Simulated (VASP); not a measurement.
# TlTe3 (Pm-3m) in VASP: notebook

The runs below take TlTe3 through single point, with PBE.

Program: VASP 6.6.1. These are calculated values, not measurements. Logs are shortened: lines on timing, memory, paths and dates and some standing lists are left out, and cuts for length are marked.

### 1 The cell of the first run

Symmetry: Pm-3m, No. 221, cubic system. Conventional cell: a = 4.981 Å, b = 4.981 Å, c = 4.981 Å, α = 90.00°, β = 90.00°, γ = 90.00°. Tl (site symmetry m-3m) has 12 Te at 3.52 Å within 4.6 Å. Te (site symmetry 4/mmm) has 4 Tl at 3.52 Å and 8 Te at 3.52 Å within 4.6 Å.

### 2 Single point, PBE

Contents of INCAR:

```
SYSTEM = TlTe3
PREC     = Accurate       ! precision mode
ENCUT    = 500            ! plane-wave cutoff, eV
EDIFF    = 1E-6           ! SCF threshold, eV
ISMEAR   = 0              ! smearing method
SIGMA    = 0.1            ! smearing width, eV
LREAL    = .False.        ! projectors in reciprocal space
LASPH    = .True.         ! aspherical terms in the spheres
NELM     = 120            ! most SCF steps
ALGO     = Normal         ! electronic algorithm
ISIF     = 2              ! what is computed and relaxed
LWAVE    = .False.        ! write WAVECAR
LCHARG   = .False.        ! write CHGCAR
GGA      = PE             ! functional
NBANDS   = 24             ! bands
GGA_COMPAT= .False.
```

Contents of KPOINTS:

```
regular mesh
0
Gamma
  10 10 10
  0 0 0
```

Contents of POSCAR:

```
TlTe3
1.0
    4.9814483669      0.0000000000      0.0000000000
    0.0000000000      4.9814483669      0.0000000000
    0.0000000000      0.0000000000      4.9814483669
Tl Te
1 3
Direct
    0.0000000000      0.0000000000      0.0000000000
    0.0000000000      0.5000000000      0.5000000000
    0.5000000000      0.0000000000      0.5000000000
    0.5000000000      0.5000000000      0.0000000000
```

Potentials or basis: VASP PAW PBE potentials, release 64 (Tl_d, Te).

Launch:

```bash
$ cat potpaw_PBE.64/Tl_d/POTCAR potpaw_PBE.64/Te/POTCAR > POTCAR
$ mpirun -np 1 vasp_std > vasp.out
```

OUTCAR:

```text
SYSTEM = TlTe3
   PREC = Accurate
   ENCUT = 500
   EDIFF = 1E-6
   ISMEAR = 0
   LREAL = .False.
   LASPH = .True.
   NELM = 120
   ISIF = 2
   GGA = PE

 ion  position               nearest neighbor table
   1  0.000  0.000  0.000-   2 3.52   3 3.52   4 3.52   2 3.52   3 3.52   2 3.52   4 3.52   2 3.52
                             3 3.52   4 3.52   3 3.52   4 3.52
   2  0.000  0.500  0.500-   1 3.52   3 3.52   4 3.52   1 3.52   4 3.52   1 3.52   3 3.52   1 3.52
                             3 3.52   4 3.52   4 3.52   3 3.52
   3  0.500  0.000  0.500-   1 3.52   2 3.52   4 3.52   1 3.52   4 3.52   2 3.52   4 3.52   4 3.52
                             1 3.52   2 3.52   1 3.52   2 3.52
   4  0.500  0.500  0.000-   1 3.52   2 3.52   3 3.52   2 3.52   3 3.52   1 3.52   3 3.52   3 3.52
                             1 3.52   2 3.52   2 3.52   1 3.52

  LATTYP: Found a simple cubic cell.
 ALAT       =     4.9814483669

  Lattice vectors:

 A1 = (   4.9814483669,   0.0000000000,   0.0000000000)
 A2 = (   0.0000000000,   4.9814483669,   0.0000000000)
 A3 = (   0.0000000000,   0.0000000000,   4.9814483669)

Analysis of symmetry for initial positions (statically):
=====================================================================
 Subroutine PRICEL returns:
 Original cell was already a primitive cell.

 Routine SETGRP: Setting up the symmetry group for a
 simple cubic supercell.

 Subroutine GETGRP returns: Found 48 space group operations
 (whereof 48 operations were pure point group operations)
 out of a pool of 48 trial point group operations.

The static configuration has the point symmetry O_h .

Analysis of symmetry for dynamics (positions and initial velocities):
=====================================================================
 Subroutine PRICEL returns:
 Original cell was already a primitive cell.

 Routine SETGRP: Setting up the symmetry group for a
 simple cubic supercell.

 Subroutine GETGRP returns: Found 48 space group operations
 (whereof 48 operations were pure point group operations)
 out of a pool of 48 trial point group operations.

The dynamic configuration has the point symmetry O_h .

 Subroutine INISYM returns: Found 48 space group operations
 (whereof 48 operations are pure point group operations),
 and found     1 'primitive' translations

----------------------------------------------------------------------------------------

                                     Primitive cell

[... 94 lines left out ...]
   EDIFF  = 0.1E-05   stopping-criterion for ELM
   LREAL  =      F    real-space projection
   EDIFFG = 0.1E-04   stopping-criterion for IOM
   NSW    =      0    number of steps for IOM
   IBRION =     -1    ionic relax: 0-MD 1-quasi-New 2-CG
   NFREE  =      0    steps in history (QN), initial steepest desc. (CG)
   ISIF   =      2    stress and relaxation
   ISYM   =      2    0-nonsym 1-usesym 2-fastsym
   POTIM  = 0.5000    time-step for ionic-motion
   TEBEG  =    0.0;   TEEND  =   0.0 temperature during run
   PSTRESS=    0.0 pullay stress
   NELECT =      31.0000    total number of electrons
   NUPDOWN=      -1.0000    fix difference up-down
   EMIN   =  10.00;   EMAX   =-10.00  energy-range for DOS
   EFERMI =   0.00;   METHOD = LEGACY
   ISMEAR =     0;   SIGMA  =   0.10  broadening in eV -4-tet -1-fermi 0-gaus
   EFERMI_NEDOS =   21; number of points for ismear=-14 and -15
   IALGO  =     38    algorithm
   IMIX   =      4    mixing-type and parameters
     AMIX     =   0.40;   BMIX     =  1.00
     AMIX_MAG =   1.60;   BMIX_MAG =  1.00
  volume/ion in A,a.u.               =      30.90       208.55
  Fermi-wavevector in a.u.,A,eV,Ry     =   1.032380  1.950916 14.501217  1.065809
  Thomas-Fermi vector in A             =   2.166575
   LORBIT       =      0    0 simple, 1 ext, 2 COOP (PROOUT), +10 PAW based schemes
   GGA     = PE    functional components
   LHFCALC =     F    Hartree Fock is set to
   AEXX    =    0.0000 exact exchange contribution
   IVDW    =     0    specifies the selected vdW correction
   LEPSILON=     F    determine dielectric tensor
   LRPA    =     F    only Hartree local field effects (RPA)
 non-spin polarized calculation
 Gauss-broadening in eV      SIGMA  =   0.10
  energy-cutoff  :      500.00
  volume of cell :      123.61
 maximum number of plane-waves:      3178
   NGX = 19   NGY = 19   NGZ = 19

 number of electron      30.9999987 magnetization

 Free energy of the ion-electron system (eV)
  ---------------------------------------------------
  ext. energy  EPLUGINS =         0.00000000
  ---------------------------------------------------
  free energy    TOTEN  =       -10.90341540 eV

  energy without entropy =      -10.88315325  energy(sigma->0) =      -10.89328432

 E-fermi :   6.4017     XC(G=0):  -9.7108

 val. band max:        6.3834590256   @ k =   0.4000   0.3000   0.3000
 cond. band min:       6.4173222779   @ k =   0.1000   0.1000   0.1000
 fundamental gap:      0.0338632523
 Fermi energy:         6.4017476557

 k-point     1 :       0.0000    0.0000    0.0000
  band No.  band energies     occupation
      1      -6.3622      2.00000
      2      -4.5724      2.00000
      3      -4.5724      2.00000
      4      -4.4435      2.00000
      5      -4.4435      2.00000
      6      -4.4435      2.00000
[... 637 lines left out ...]
     23      12.7726      0.00000
     24      12.8583      0.00000

 [... further k-points ...]

------------------------ aborting loop because EDIFF is reached ----------------------------------------

  FORCE on cell =-STRESS in cart. coord.  units (eV):
  Direction    XX          YY          ZZ          XY          YZ          ZX
  --------------------------------------------------------------------------------------
  -------------------------------------------------------------------------------------
  Total       -0.0607190     -0.0607190     -0.0607190     -0.0000000      0.0000000      0.0000000
  in kB       -0.7869880     -0.7869880     -0.7869880     -0.0000000      0.0000000      0.0000000
  external PRESSURE =      -0.7869880 kB  Pullay stress =       0.0000000 kB

 VOLUME and BASIS-vectors are now :
 -----------------------------------------------------------------------------
  energy-cutoff  :      500.00
  volume of cell :      123.61
      direct lattice vectors                 reciprocal lattice vectors
     4.981448367  0.000000000  0.000000000     0.200744829  0.000000000  0.000000000
     0.000000000  4.981448367  0.000000000     0.000000000  0.200744829  0.000000000
     0.000000000  0.000000000  4.981448367     0.000000000  0.000000000  0.200744829

 POSITION                                       TOTAL-FORCE (eV/Angst)
 -----------------------------------------------------------------------------------
      0.00000      0.00000      0.00000         0.000000      0.000000      0.000000
      0.00000      2.49072      2.49072         0.000000      0.000000      0.000000
      2.49072      0.00000      2.49072         0.000000      0.000000      0.000000
      2.49072      2.49072      0.00000         0.000000      0.000000      0.000000
 -----------------------------------------------------------------------------------
    total drift:                               -0.000000      0.000000      0.000000

  FREE ENERGIE OF THE ION-ELECTRON SYSTEM (eV)
  ---------------------------------------------------
  free  energy   TOTEN  =       -10.9034153989 eV

  energy  without entropy=      -10.8831532505  energy(sigma->0) =      -10.89328432
```

OSZICAR:

```text
N       E                     dE             d eps       ncg     rms          rms(c)
DAV:   1     0.137939123524E+03    0.13794E+03   -0.12445E+04  2712   0.103E+03
DAV:   2    -0.431454775101E+01   -0.14225E+03   -0.13554E+03  3360   0.203E+02
DAV:   3    -0.108469731061E+02   -0.65324E+01   -0.64489E+01  3264   0.398E+01
DAV:   4    -0.109344714719E+02   -0.87498E-01   -0.87465E-01  3248   0.548E+00
DAV:   5    -0.109362609151E+02   -0.17894E-02   -0.17894E-02  3328   0.792E-01    0.907E+00
DAV:   6    -0.109084780179E+02    0.27783E-01   -0.31773E-02  3240   0.101E+00    0.564E+00
DAV:   7    -0.109046153888E+02    0.38626E-02   -0.42072E-02  3288   0.112E+00    0.373E-01
DAV:   8    -0.109034010769E+02    0.12143E-02   -0.61702E-03  3104   0.426E-01    0.153E-01
DAV:   9    -0.109034215072E+02   -0.20430E-04   -0.16433E-04  3320   0.750E-02    0.519E-02
DAV:  10    -0.109034161320E+02    0.53752E-05   -0.62236E-06  3224   0.174E-02    0.549E-03
DAV:  11    -0.109034153989E+02    0.73303E-06   -0.11979E-06  2272   0.844E-03
   1 F= -.10903415E+02 E0= -.10893284E+02  d E =-.202621E-01
```

stdout:

```text
POSCAR found type information on POSCAR TlTe
 POSCAR found :  2 types and       4 ions
 scaLAPACK will be used
 LDA part: xc-table for (Slater+PW92), standard interpolation
 POSCAR, INCAR and KPOINTS ok, starting setup
 FFT: planning ... GRIDC
 FFT: planning ... GRID_SOFT
 FFT: planning ... GRID
 WAVECAR not read
 entering main loop
```

It used 96 s of CPU time on 1 thread of Intel Xeon 8481C, with other jobs on the host.

What came out:

```yaml
Free_energy: -10.9034 eV
Pressure: -0.1 GPa
Band_gap_on_the_k_mesh: zero (an odd number of electrons rules out a gap without spin polarisation)
```

Levels at points of the mesh, in eV from the Fermi level:
| k point | band 14 | band 15 | band 16 | band 17 | band 18 | band 19 |
| --- | --- | --- | --- | --- | --- | --- |
| (0.00, 0.00, 0.00) | -0.68 | -0.68 | 0.74 | 0.74 | 0.74 | 4.37 |
| (0.50, 0.00, 0.00) | -1.58 | -1.46 | 0.05 | 0.66 | 0.66 | 1.98 |
| (0.50, 0.50, 0.00) | -1.64 | -1.64 | -1.60 | 1.32 | 1.54 | 1.73 |
| (0.50, 0.50, 0.50) | 1.44 | 1.44 | 1.53 | 1.53 | 1.53 | 5.96 |

Caveat: spin-orbit coupling is left out, which moves the levels of the heavy elements; an odd number of electrons without spin polarisation forces a metal; a magnetic or distorted state may lie lower.

### 3 Single point, PBE

This run uses another cell than the first one, of 51.16 Å³/atom.

Contents of INCAR:

```
ALGO = Normal
EDIFF = 1E-6
ENCUT = 500
GGA = PE
GGA_COMPAT = False
ISIF = 2
ISMEAR = 0
LASPH = True
LCHARG = False
LREAL = False
LWAVE = False
NBANDS = 24
NELM = 120
PREC = Accurate
SIGMA = 0.1
```

Contents of KPOINTS:

```
k-points
0
Gamma
  8 8 8
```

Contents of POSCAR:

```
TlTe3
1.0
    5.8928806298      0.0000000000      0.0000000000
    0.0000000000      5.8928806298      0.0000000000
    0.0000000000      0.0000000000      5.8928806298
Tl Te
1 3
Direct
    0.0000000000      0.0000000000      0.0000000000
    0.5000000000      0.0000000000      0.0000000000
    0.0000000000      0.5000000000      0.0000000000
    0.0000000000      0.0000000000      0.5000000000
```

Potentials or basis: VASP PAW PBE potentials, release 64 (Tl_d, Te).

Launch:

```bash
$ cat potpaw_PBE.64/Tl_d/POTCAR potpaw_PBE.64/Te/POTCAR > POTCAR
$ mpirun -np 1 vasp_std > vasp.out
```

OUTCAR:

```text
EDIFF = 1E-6
   ENCUT = 500
   GGA = PE
   ISIF = 2
   ISMEAR = 0
   LASPH = True
   LREAL = False
   NELM = 120
   PREC = Accurate

 ion  position               nearest neighbor table
   1  0.000  0.000  0.000-   2 2.95   3 2.95   4 2.95   4 2.95   3 2.95   2 2.95
   2  0.500  0.000  0.000-   1 2.95   1 2.95
   3  0.000  0.500  0.000-   1 2.95   1 2.95
   4  0.000  0.000  0.500-   1 2.95   1 2.95

  LATTYP: Found a simple cubic cell.
[... 845 lines left out ...]

  FORCE on cell =-STRESS in cart. coord.  units (eV):
  Direction    XX          YY          ZZ          XY          YZ          ZX
  --------------------------------------------------------------------------------------
  -------------------------------------------------------------------------------------
  Total        0.0053135      0.0053135      0.0053135      0.0000000      0.0000000     -0.0000000
  in kB        0.0416016      0.0416016      0.0416016      0.0000000      0.0000000     -0.0000000
  external PRESSURE =       0.0416016 kB  Pullay stress =       0.0000000 kB

 VOLUME and BASIS-vectors are now :
 -----------------------------------------------------------------------------
  energy-cutoff  :      500.00
  volume of cell :      204.64
      direct lattice vectors                 reciprocal lattice vectors
     5.892880630  0.000000000  0.000000000     0.169696293  0.000000000  0.000000000
     0.000000000  5.892880630  0.000000000     0.000000000  0.169696293  0.000000000
     0.000000000  0.000000000  5.892880630     0.000000000  0.000000000  0.169696293

 POSITION                                       TOTAL-FORCE (eV/Angst)
 -----------------------------------------------------------------------------------
      0.00000      0.00000      0.00000         0.000000      0.000000      0.000000
      2.94644      0.00000      0.00000         0.000000      0.000000      0.000000
      0.00000      2.94644      0.00000         0.000000      0.000000      0.000000
      0.00000      0.00000      2.94644         0.000000      0.000000      0.000000
 -----------------------------------------------------------------------------------
    total drift:                                0.000000     -0.000000      0.000000

  FREE ENERGIE OF THE ION-ELECTRON SYSTEM (eV)
  ---------------------------------------------------
  free  energy   TOTEN  =        -8.7021683142 eV

  energy  without entropy=       -8.6646852758  energy(sigma->0) =       -8.68342680
```

OSZICAR:

```text
N       E                     dE             d eps       ncg     rms          rms(c)
DAV:   1     0.149283185190E+03    0.14928E+03   -0.11497E+04  1688   0.968E+02
DAV:   2    -0.692500461623E-01   -0.14935E+03   -0.14297E+03  2120   0.191E+02
DAV:   3    -0.861634072998E+01   -0.85471E+01   -0.84148E+01  2080   0.425E+01
DAV:   4    -0.880571608976E+01   -0.18938E+00   -0.18932E+00  2256   0.723E+00
DAV:   5    -0.880926106269E+01   -0.35450E-02   -0.35449E-02  2208   0.101E+00    0.808E+00
DAV:   6    -0.870655349011E+01    0.10271E+00   -0.22228E-01  2072   0.448E+00    0.589E+00
DAV:   7    -0.870596267633E+01    0.59081E-03   -0.92188E-02  2048   0.221E+00    0.893E-01
DAV:   8    -0.870202218528E+01    0.39405E-02   -0.21047E-02  1936   0.114E+00    0.145E-01
DAV:   9    -0.870215179315E+01   -0.12961E-03   -0.12344E-03  2024   0.182E-01    0.420E-02
DAV:  10    -0.870216406048E+01   -0.12267E-04   -0.35069E-05  2472   0.414E-02    0.214E-02
DAV:  11    -0.870216839720E+01   -0.43367E-05   -0.10074E-05  1888   0.204E-02    0.434E-03
DAV:  12    -0.870216831423E+01    0.82977E-07   -0.85615E-07  1552   0.810E-03
   1 F= -.87021683E+01 E0= -.86834268E+01  d E =-.374830E-01
```

It took 2.2 min on 1 thread of Intel Xeon 8481C, shared host; peak memory 0.41 GiB.

What came out:

- Free energy: -8.7022 eV
- Pressure: 0.0 GPa
- Band gap on the k mesh: zero (an odd number of electrons rules out a gap without spin polarisation)

Caveat: spin-orbit coupling is left out, which moves the levels of the heavy elements; an odd number of electrons without spin polarisation forces a metal; a magnetic or distorted state may lie lower.

The gap in the log of VASP goes by the Fermi energy; the results here count the filled bands.